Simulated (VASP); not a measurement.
# WS2 in VASP: single point with PBEsol+D3(BJ)

Aim: the single point of WS2 with PBEsol+D3(BJ).

All numbers are computed with VASP 6.6.1; they aren't measurements. Logs are shortened: lines on timing, memory, paths and dates and some standing lists are left out, and cuts for length are marked.

## (1) The cell of the first run

The cell holds a sheet with vacuum, 3 atoms: a = 3.124 Å, b = 3.124 Å, c = 30.080 Å, α = 90.00°, β = 90.00°, γ = 120.00°.

## (2) Single point, PBEsol+D3(BJ)

Input file INCAR:

```
  PREC = Accurate
  ENCUT = 400
  EDIFF = 1E-6
  ISMEAR = 0
  SIGMA = 0.03
  LREAL = False
  LASPH = True
  NELM = 120
  ALGO = Normal
  ISIF = 2
  LWAVE = False
  LCHARG = False
  LDIPOL = True
  IDIPOL = 3
  DIPOL = 0.5 0.5 0.285
  GGA = PS
  IVDW = 12
  NBANDS = 20
  GGA_COMPAT = False
  NELMDL = -8
```

Input file KPOINTS:

```
regular mesh
0
Gamma
  12 12 1
```

Input file POSCAR:

```
WS2
1.0
    3.1238469645      0.0000000000      0.0000000000
   -1.5619234823      2.7053308288      0.0000000000
    0.0000000000      0.0000000000     30.0800000023
S W
2 1
Direct
    0.6666666667      0.3333333333      0.2326289476
    0.6666666667      0.3333333333      0.3371848821
    0.3333333333      0.6666666667      0.2849069149
```

Potentials or basis: VASP PAW PBE potentials, release 64 (S, W_sv).

Launch:

```bash
cat potpaw_PBE.64/S/POTCAR potpaw_PBE.64/W_sv/POTCAR > POTCAR
mpirun -np 1 vasp_std > vasp.out
```

OUTCAR:

```text
PREC = Accurate
   ENCUT = 400
   EDIFF = 1E-6
   ISMEAR = 0
   LREAL = False
   LASPH = True
   NELM = 120
   ISIF = 2
   GGA = PS
   IVDW = 12
   NELMDL = -8
 IVDW          = 12

 ion  position               nearest neighbor table
   1  0.667  0.333  0.233-   3 2.39   3 2.39   3 2.39
   2  0.667  0.333  0.337-   3 2.39   3 2.39   3 2.39
   3  0.333  0.667  0.285-   2 2.39   2 2.39   2 2.39   1 2.39   1 2.39   1 2.39

  LATTYP: Found a hexagonal cell.
 ALAT       =     3.1238469645
 C/A-ratio  =     9.6291528824

  Lattice vectors:

 A1 = (   3.1238469645,   0.0000000000,   0.0000000000)
 A2 = (  -1.5619234823,   2.7053308288,   0.0000000000)
 A3 = (   0.0000000000,   0.0000000000,  30.0800000023)

Analysis of symmetry for initial positions (statically):
=====================================================================
 Subroutine PRICEL returns:
 Original cell was already a primitive cell.

 Routine SETGRP: Setting up the symmetry group for a
 hexagonal supercell.

 Subroutine GETGRP returns: Found 12 space group operations
 (whereof  6 operations were pure point group operations)
 out of a pool of 24 trial point group operations.

The static configuration has the point symmetry C_3v.
 The point group associated with its full space group is D_3h.

Analysis of symmetry for dynamics (positions and initial velocities):
=====================================================================
 Subroutine PRICEL returns:
 Original cell was already a primitive cell.

 Routine SETGRP: Setting up the symmetry group for a
 hexagonal supercell.

 Subroutine GETGRP returns: Found 12 space group operations
 (whereof  6 operations were pure point group operations)
 out of a pool of 24 trial point group operations.

The dynamic configuration has the point symmetry C_3v.
 The point group associated with its full space group is D_3h.

 Subroutine INISYM returns: Found 12 space group operations
 (whereof  6 operations are pure point group operations),
 and found     1 'primitive' translations

----------------------------------------------------------------------------------------

                                     Primitive cell

  volume of cell :     254.2073

  direct lattice vectors                    reciprocal lattice vectors
     3.123846965  0.000000000  0.000000000     0.320118114  0.184820280  0.000000000
    -1.561923482  2.705330829  0.000000000     0.000000000  0.369640559  0.000000000
     0.000000000  0.000000000 30.080000002     0.000000000  0.000000000  0.033244681

  length of vectors
     3.123846965  3.123846965 30.080000002     0.369640559  0.369640559  0.033244681

  position of ions in fractional coordinates (direct lattice)
     0.666666667  0.333333333  0.232628948
     0.666666667  0.333333333  0.337184882
     0.333333333  0.666666667  0.284906915

  ion indices of the primitive-cell ions
   primitive index   ion index
                 1           1
                 2           2
                 3           3

----------------------------------------------------------------------------------------

 KPOINTS: regular mesh

Automatic generation of k-mesh.
 Grid dimensions read from file:
 generate k-points for:   12   12    1

 Generating k-lattice:

  Cartesian coordinates                     Fractional coordinates (reciprocal lattice)
     0.026676510  0.015401690  0.000000000     0.083333333 -0.000000000  0.000000000
     0.000000000  0.030803380  0.000000000     0.000000000  0.083333333  0.000000000
     0.000000000  0.000000000  0.033244681     0.000000000  0.000000000  1.000000000

  Length of vectors
     0.030803380  0.030803380  0.033244681

  Shift w.r.t. Gamma in fractional coordinates (k-lattice)
     0.000000000  0.000000000  0.000000000

 Subroutine IBZKPT returns following result:
 ===========================================

 Found     19 irreducible k-points:

 Following reciprocal coordinates:
            Coordinates               Weight
  0.000000  0.000000  0.000000      1.000000
  0.083333  0.000000  0.000000      6.000000
  0.166667  0.000000  0.000000      6.000000
  0.250000  0.000000  0.000000      6.000000
  0.333333  0.000000  0.000000      6.000000
  0.416667  0.000000  0.000000      6.000000
[... 11 lines left out ...]
  0.333333  0.250000  0.000000     12.000000
  0.333333  0.333333  0.000000      2.000000
   k-points           NKPTS =     19   k-points in BZ     NKDIM =     19   number of bands    NBANDS=     20
   number of dos      NEDOS =    301   number of ions     NIONS =      3
   total plane-waves  NPLWV =  78400
   dimension x,y,z NGX =    20 NGY =   20 NGZ =  196
   dimension x,y,z NGXF=    40 NGYF=   40 NGZF=  392
   ions per type =               2   1
   NGX,Y,Z   is equivalent  to a cutoff of  10.64, 10.64, 10.83 a.u.
   NGXF,Y,Z  is equivalent  to a cutoff of  21.29, 21.29, 21.67 a.u.
 SYSTEM =  unknown system
   PREC   = accura    normal or accurate (medium, high low for compatibility)
   ISTART =      0    job   : 0-new  1-cont  2-samecut
   ICHARG =      2    charge: 1-file 2-atom 10-const
   ISPIN  =      1    spin polarized calculation?
   LNONCOLLINEAR =      F non collinear calculations
   LSORBIT =      F    spin-orbit coupling
   LASPH  =      T    aspherical Exc in radial PAW
   ENCUT  =  400.0 eV  29.40 Ry    5.42 a.u.   5.09  5.09 49.05*2*pi/ulx,y,z
   NELM   =    120;   NELMIN=  2; NELMDL= -8     # of ELM steps
   EDIFF  = 0.1E-05   stopping-criterion for ELM
   LREAL  =      F    real-space projection
   EDIFFG = 0.1E-04   stopping-criterion for IOM
   NSW    =      0    number of steps for IOM
   IBRION =     -1    ionic relax: 0-MD 1-quasi-New 2-CG
   NFREE  =      0    steps in history (QN), initial steepest desc. (CG)
   ISIF   =      2    stress and relaxation
   ISYM   =      2    0-nonsym 1-usesym 2-fastsym
   POTIM  = 0.5000    time-step for ionic-motion
   TEBEG  =    0.0;   TEEND  =   0.0 temperature during run
   PSTRESS=    0.0 pullay stress
   NELECT =      26.0000    total number of electrons
   NUPDOWN=      -1.0000    fix difference up-down
   EMIN   =  10.00;   EMAX   =-10.00  energy-range for DOS
   EFERMI =   0.00;   METHOD = LEGACY
   ISMEAR =     0;   SIGMA  =   0.03  broadening in eV -4-tet -1-fermi 0-gaus
   EFERMI_NEDOS =   21; number of points for ismear=-14 and -15
   IALGO  =     38    algorithm
   IMIX   =      4    mixing-type and parameters
     AMIX     =   0.40;   BMIX     =  1.00
     AMIX_MAG =   1.60;   BMIX_MAG =  1.00
  volume/ion in A,a.u.               =      84.74       571.83
  Fermi-wavevector in a.u.,A,eV,Ry     =   0.765602  1.446779  7.975015  0.586147
  Thomas-Fermi vector in A             =   1.865759
   LORBIT       =      0    0 simple, 1 ext, 2 COOP (PROOUT), +10 PAW based schemes
   GGA     = PS    functional components
   LHFCALC =     F    Hartree Fock is set to
   AEXX    =    0.0000 exact exchange contribution
   IVDW    =    12    specifies the selected vdW correction
   LEPSILON=     F    determine dielectric tensor
   LRPA    =     F    only Hartree local field effects (RPA)
 non-spin polarized calculation
 Gauss-broadening in eV      SIGMA  =   0.03
  energy-cutoff  :      400.00
  volume of cell :      254.21
 maximum number of plane-waves:      4653
   NGX = 11   NGY = 11   NGZ = 99

 dipolmoment           0.000000      0.000000     -0.000026 electrons x Angstroem

 number of electron      26.0000005 magnetization

 dipolmoment           0.000000      0.000000      0.000005 electrons x Angstroem

 Free energy of the ion-electron system (eV)
  ---------------------------------------------------
  ext. energy  EPLUGINS =         0.00000000
  ---------------------------------------------------
  free energy    TOTEN  =       -25.24178959 eV

  energy without entropy =      -25.24178959  energy(sigma->0) =      -25.24178959

 E-fermi :  -2.8903     XC(G=0):  -2.6364

 val. band max:       -3.0787399419   @ k =   0.3333   0.3333   0.0000
 cond. band min:      -1.0882198754   @ k =   0.1667   0.1667   0.0000
 fundamental gap:      1.9905200666
 Fermi energy:        -2.8903485934

 k-point     1 :       0.0000    0.0000    0.0000
  band No.  band energies     occupation
      1     -76.9577      2.00000
      2     -41.2547      2.00000
      3     -41.0333      2.00000
      4     -41.0333      2.00000
      5     -18.0491      2.00000
      6     -16.3553      2.00000
[... 12 lines left out ...]
     19       2.2967      0.00000
     20       2.5895      0.00000

 k-point     2 :       0.0833    0.0000    0.0000
  band No.  band energies     occupation
      1     -76.9562      2.00000
      2     -41.2496      2.00000
      3     -41.0615      2.00000
      4     -41.0398      2.00000
      5     -17.9247      2.00000
      6     -16.3086      2.00000
[... 12 lines left out ...]
     19       2.4404      0.00000
     20       2.7917      0.00000

 k-point     3 :       0.1667    0.0000    0.0000
  band No.  band energies     occupation
      1     -76.9522      2.00000
      2     -41.2356      2.00000
      3     -41.1378      2.00000
      4     -41.0575      2.00000
      5     -17.5696      2.00000
      6     -16.1758      2.00000
[... 12 lines left out ...]
     19       2.8587      0.00000
     20       3.2344      0.00000

 k-point     4 :       0.2500    0.0000    0.0000
  band No.  band energies     occupation
      1     -76.9466      2.00000
      2     -41.2405      2.00000
      3     -41.2164      2.00000
      4     -41.0816      2.00000
      5     -17.0397      2.00000
      6     -15.9797      2.00000
[... 314 lines left out ...]
 k-point    18 :       0.3333    0.2500    0.0000
  band No.  band energies     occupation
      1     -76.9335      2.00000
      2     -41.3706      2.00000
      3     -41.2484      2.00000
      4     -41.1708      2.00000
      5     -15.4464      2.00000
      6     -15.3717      2.00000
[... 12 lines left out ...]
     19       4.7961      0.00000
     20       6.1258      0.00000

 k-point    19 :       0.3333    0.3333    0.0000
  band No.  band energies     occupation
      1     -76.9328      2.00000
      2     -41.3379      2.00000
      3     -41.2983      2.00000
      4     -41.1682      2.00000
      5     -15.3400      2.00000
      6     -15.3223      2.00000
[... 12 lines left out ...]
     19       4.1870      0.00000
     20       6.3030      0.00000

------------------------ aborting loop because EDIFF is reached ----------------------------------------

 vacuum level on the upper side and lower side of the slab       (xc-potential included)        -0.007        -0.007

 Edisp (eV)   -0.75641

 E8    (eV) :    -0.5100

  FORCE on cell =-STRESS in cart. coord.  units (eV):
  Direction    XX          YY          ZZ          XY          YZ          ZX
  --------------------------------------------------------------------------------------
  -------------------------------------------------------------------------------------
  Total       0.03181     0.03181     0.03601    -0.00000    -0.00000     0.00000
  in kB       0.20046     0.20046     0.22697    -0.00000    -0.00000     0.00000
  external pressure =        0.21 kB  Pullay stress =        0.00 kB

 VOLUME and BASIS-vectors are now :
 -----------------------------------------------------------------------------
  energy-cutoff  :      400.00
  volume of cell :      254.21
      direct lattice vectors                 reciprocal lattice vectors
     3.123846965  0.000000000  0.000000000     0.320118114  0.184820280  0.000000000
    -1.561923482  2.705330829  0.000000000     0.000000000  0.369640559  0.000000000
     0.000000000  0.000000000 30.080000002     0.000000000  0.000000000  0.033244681

 POSITION                                       TOTAL-FORCE (eV/Angst)
 -----------------------------------------------------------------------------------
      1.56192      0.90178      6.99748         0.000000     -0.000000     -0.020050
      1.56192      0.90178     10.14252         0.000000     -0.000000      0.020050
     -0.00000      1.80355      8.57000        -0.000000      0.000000     -0.000000
 -----------------------------------------------------------------------------------
    total drift:                                0.000001     -0.000000      0.000219

  FREE ENERGIE OF THE ION-ELECTRON SYSTEM (eV)
  ---------------------------------------------------
  free  energy   TOTEN  =       -25.9981988923 eV

  energy  without entropy=      -25.9981988923  energy(sigma->0) =      -25.99819889

 vacuum level on the upper side and lower side of the slab         2.593         2.593
```

It took 2 min on 1 thread of Intel Xeon (Emerald Rapids), shared host; peak memory 0.28 GiB.

Results:

| Property | Result |
| --- | --- |
| Free energy | -25.9982 eV |
| Largest force | 0.020 eV/Å |
| Band gap on the k mesh | 1.99 eV (least direct gap 2.04 eV) |
| Dispersion energy per atom | -0.252 eV |

Forces in eV/Å, atoms in the order of the input:
```
S    0.000  0.000 -0.020
S    0.000  0.000  0.020
W    0.000  0.000  0.000
```

Caveat: the PAW data sets were made with another functional, which shifts forces and pressure a little; spin-orbit coupling is left out, which moves the levels of the heavy elements.
